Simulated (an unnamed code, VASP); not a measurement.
Sn: VASP beside the unnamed code

Contents of INCAR:

```
SYSTEM = Sn
ALGO = Normal
EDIFF = 1E-6
EDIFFG = -0.005
ENCUT = 600
GGA = PE
GGA_COMPAT = .FALSE.
IBRION = 2
ISIF = 3
ISMEAR = -1
LASPH = .TRUE.
LCHARG = .FALSE.
LORBIT = 11
LORBMOM = .TRUE.
LREAL = .FALSE.
LSORBIT = .TRUE.
LWAVE = .FALSE.
MAGMOM = 0 0 0
NELM = 150
NSW = 45
PREC = Accurate
SIGMA = 0.05
```

File KPOINTS:

```
k-points
0
G
  15 15 15
  0 0 0
```

File POSCAR:

```
Sn
1.0
   -1.9040822162      1.9040822162      1.9040822162
    1.9040822162     -1.9040822162      1.9040822162
    1.9040822162      1.9040822162     -1.9040822162
Sn
1
Direct
    0.0000000000      0.0000000000      0.0000000000
```

Input for the unnamed code:

```yaml
crystal:
  lattice:
    - [-1.9040822162, 1.9040822162, 1.9040822162]
    - [1.9040822162, -1.9040822162, 1.9040822162]
    - [1.9040822162, 1.9040822162, -1.9040822162]
  atoms:
    - { symbol: Sn, position: [0.0, 0.0, 0.0] }
kpoints:
  mp_grid: { grid: [15, 15, 15] }
scf:
  occupations: { method: fermi_dirac, width: 0.05 }
hamiltonian:
  xc: pbe
  pseudopotentials: { kind: all_electron, lapw: { basis_error: 0.0005 } }
output:
  forces: true
  stress: true
  eigenvalues: true
  populations: true
relax:
  f_tol: 0.005
  max_steps: 25
  cell: {}
magnetization:
  noncollinear: true
  spin_orbit: true
```

Alike in both runs: task relaxation of cell and atoms; functional PBE; k mesh 15 × 15 × 15; occupations fermi-dirac, width 0.05 eV; non-collinear spin, spin-orbit coupling.

|  | VASP | unnamed code |
| --- | --- | --- |
| version | VASP 6.6.1 | unnamed code |
| potentials or method | VASP PAW PBE potentials, release 64 (Sn_d), cutoff 600 eV | all-electron LAPW |

```csv
,VASP,unnamed code,unnamed code less VASP
relaxed volume (Å³/atom),27.61,27.61,0.000
relaxed length of the cell vector where the two differ most in proportion (Å),3.298,3.298,0.0000
```

The unnamed code ran all-electron here, and VASP with PAW potentials.

Noted on VASP's run: the relaxation stopped at its first step, so nothing moved.

Run times:

|  | VASP | unnamed code |
| --- | --- | --- |
| wall time | not given | 62 s |
| run on | 1 core | 2 threads |
| processor | Intel Xeon 6975P-C (Granite Rapids) | Arm Neoverse V1 |
| launch command | `mpirun -np 1 vasp_ncl > vasp.out` | `dft run input.yaml --threads 2 --pin off --max-ram 5120MiB --backend cpu --events-out ev --progress --plain --runs-dir out` |

Each time is that of a single run on a host shared with other jobs, which can slow it. The unnamed code's time covers its whole relaxation, of 2 steps. The unnamed code was a development build.
